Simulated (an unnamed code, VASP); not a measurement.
**Pt: VASP beside the unnamed code**

The input INCAR:

```
SYSTEM = Pt
ALGO = Normal
EDIFF = 1E-6
ENCUT = 520
GGA = CA
ISIF = 2
ISMEAR = 1
LASPH = .TRUE.
LCHARG = .FALSE.
LREAL = .FALSE.
LWAVE = .FALSE.
NBANDS = 11
NELM = 80
PREC = Accurate
SIGMA = 0.1
```

KPOINTS

```
k-points
0
G
  14 14 14
  0 0 0
```

POSCAR

```
Pt
1.0
    0.0000000000      1.9474302061      1.9474302061
    1.9474302061      0.0000000000      1.9474302061
    1.9474302061      1.9474302061      0.0000000000
Pt
1
Direct
    0.0000000000      0.0000000000      0.0000000000
```

Input for the unnamed code:

```yaml
crystal:
  lattice:
    - [0.0, 1.9474302061, 1.9474302061]
    - [1.9474302061, 0.0, 1.9474302061]
    - [1.9474302061, 1.9474302061, 0.0]
  atoms:
    - { symbol: Pt, position: [0.0, 0.0, 0.0] }
hamiltonian:
  xc: lda
  pseudopotentials:
    kind: paw
    paw:
      Pt: "pseudopotentials/Pt.paw"
basis:
  ecutwfc: 420
  fft_grid_basis: typed
kpoints:
  mp_grid: { grid: [14, 14, 14], shift: [0, 0, 0] }
magnetization:
  spin_polarized: false
scf:
  occupations: { method: cold, width: 0.1 }
  lower_state_search: "off"
output:
  stress: true
  write_density: true
  write_potential: true
  elf: true
  volumetric_format: npy
```

Alike in both runs: task single point; functional LDA; k mesh 14 × 14 × 14; no spin polarisation.

|  | VASP | unnamed code |
| --- | --- | --- |
| version | VASP 6.6.1 | unnamed code |
| potentials or method | VASP PAW LDA potentials, release 64 (Pt), cutoff 520 eV | plane waves (420 eV) with PAW, scalar-relativistic |
| occupations | methfessel-paxton of order 1, width 0.1 eV | cold, width 0.1 eV |
| valence electrons in the cell | 10 | 18 |

The unnamed code gave:

- pressure (GPa): -0.5

What did VASP give for the same quantities?

Pressure (GPa): 0.3.

LDA's correlation is that of Perdew and Zunger in VASP and of Perdew and Wang (1992) in the unnamed code. VASP's potentials hold 10 valence electrons a cell and the unnamed code's 18, so a difference there can come from the potentials and not from the codes.

Neither program's run includes spin-orbit coupling.

How long it took:

- unnamed code: 0.85 s of wall time on 2 threads of an Arm Neoverse V2, started by `dft run input.yaml --threads 2 --pin off --max-ram 5120MiB --backend cpu --events-out ev --progress --plain --runs-dir out`.

Each time is that of a single run on a shared host, so it is rough. A time includes anything else that the run computed. The unnamed code was a development build.
